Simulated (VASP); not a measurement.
Crystal: ScPb.

```
Pb Sc
1.0
     3.52684    0.01379    0.01973
     0.01379    3.82964    0.04345
     0.01973    0.04345    3.62599
Pb Sc
1 1
Direct
  0.07254 0.89838 0.04189
  0.50249 0.43265 0.51128
```

* Program: VASP 6.6.1
* Task: relaxation of cell and atoms
* Functional: PBE
* Potentials or basis: VASP PAW PBE potentials, release 64 (Pb_d, Sc_sv)
* Cutoff: 600 eV
* k mesh: 5 × 5 × 5, shifted
* Occupations: gaussian, width 0.0649 eV
* Spin: no spin polarisation

At the start: pressure 3.3 GPa; volume 24.48 Å³/atom.

Q: How do energy, volume and symmetry change on relaxing?

A: Over 44 steps the energy falls by 137.1 meV/atom and the volume is 25.49 Å³/atom (+4.1 %); space group P1 (No. 1, to 0.1 Å) before, P-1 (No. 2, to 0.1 Å).

Step by step:
```tsv
step	energy change (eV)	largest force (eV/Å)	pressure (GPa)	volume (Å³)
1	0.0000	0.9168	3.27	48.97
3	-0.1015	0.3424	-2.20	52.97
5	-0.1675	0.1781	0.29	50.35
7	-0.2129	0.1397	0.88	49.62
9	-0.2170	0.0521	-0.95	51.05
11	-0.2207	0.0170	-0.15	50.32
13	-0.2239	0.0719	0.13	50.05
15	-0.2266	0.1161	0.36	49.90
17	-0.2306	0.1158	0.31	50.04
19	-0.2271	0.1131	0.63	50.48
21	-0.2373	0.1085	0.32	50.38
23	-0.2422	0.0410	-0.12	51.17
25	-0.2491	0.0552	-0.06	50.92
27	-0.2617	0.0285	-0.11	50.89
29	-0.2633	0.0167	0.00	50.81
31	-0.2665	0.0219	1.35	49.91
33	-0.2682	0.0137	0.89	50.24
35	-0.2721	0.0269	0.37	50.71
37	-0.2725	0.0335	0.16	50.91
39	-0.2740	0.0139	-0.21	51.17
41	-0.2742	0.0071	-0.08	51.06
43	-0.2742	0.0041	0.02	50.97
44	-0.2742	0.0025	0.01	50.97
```

Final structure:
```xyz
2
Lattice="3.4468 -0.2743 0.3342 -0.3641 4.0779 -0.3376 0.3428 -0.2570 3.7029" Properties=species:S:1:pos:R:3 pbc="T T T"
Pb   -0.1950    3.7162   -0.1978
Sc    1.8820    1.4117    1.9889
```

Timing: the PBE cell relaxation behind this (2 atoms in its input) took 14 min on one MPI rank of AMD EPYC 9R45 (Zen 5). Launch command: `mpirun -np 1 vasp_std > vasp.out`. The host was shared with other jobs, which can slow a run.
